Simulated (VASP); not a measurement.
Write the native input for VASP 6.6.1 that does the following.

- Task: relaxation of the atoms
- Functional: PBEsol
- Potentials or basis: VASP PAW PBE potentials, release 64 (As, In_d)
- Cutoff: 520 eV
- k mesh: 9 × 9 × 1
- Occupations: gaussian, width 0.1 eV
- Spin: no spin polarisation
- Dipole correction: yes
- Atoms held fixed (from 0): [0, 1, 3]
- Further INCAR settings: ALGO = Fast; EDIFF = 1e-07; IBRION = 2; EDIFFG = -0.03; NSW = 90

The structure of InAs lies in POSCAR:

```
InAs
1.0
    4.3044884349      0.0000000000      0.0000000000
   -2.1522442175      3.7277963350      0.0000000000
    0.0000000000      0.0000000000     24.9078502020
As In
3 3
Selective dynamics
Direct
    0.0000000000      0.0000000000      0.3412578738  F F F
    0.3333333333      0.6666666667      0.4823619860  F F F
    0.6666666667      0.3333333333      0.6234660982  T T T
    0.3333333333      0.6666666667      0.3765339018  F F F
    0.6666666667      0.3333333333      0.5176380140  T T T
    0.0000000000      0.0000000000      0.6587421262  T T T
```

The input as run:

INCAR

```
SYSTEM = InAs
PREC     = Accurate       ! precision mode
ENCUT    = 520            ! plane-wave cutoff, eV
EDIFF    = 1E-7           ! SCF threshold, eV
ISMEAR   = 0              ! smearing method
SIGMA    = 0.1            ! smearing width, eV
LREAL    = .FALSE.        ! projectors in reciprocal space
LASPH    = .TRUE.         ! aspherical terms in the spheres
NELM     = 80             ! most SCF steps
ALGO     = Fast           ! electronic algorithm
ISIF     = 2              ! what is computed and relaxed
LWAVE    = .FALSE.        ! write WAVECAR
LCHARG   = .FALSE.        ! write CHGCAR
LDIPOL   = .TRUE.       
IDIPOL   = 3            
DIPOL    = 0.5 0.5 0.500
GGA      = PS             ! functional
IBRION   = 2              ! ionic algorithm
NSW      = 90             ! ionic steps
EDIFFG   = -0.03          ! ionic threshold
```

KPOINTS

```
Automatic mesh
0
G
  9 9 1
  0 0 0
```

Potentials or basis: VASP PAW PBE potentials, release 64 (As, In_d).

The run is started by

```sh
$ cat potpaw_PBE.64/As/POTCAR potpaw_PBE.64/In_d/POTCAR > POTCAR
$ mpirun -np 1 vasp_std > vasp.out
```

It gave:

```json
{"Energy gained by relaxing": "6.3 meV/atom", "Ionic steps": "7", "Band gap on the k mesh": "zero (bands 27 and 28 overlap by 0.16 eV)"}
```

Caveat: spin-orbit coupling is left out, which moves the levels of the heavy elements.

Run time: 32 min on 1 thread of Oxide Virtual Turin-like Processor, on a shared host, peak memory 0.56 GiB.
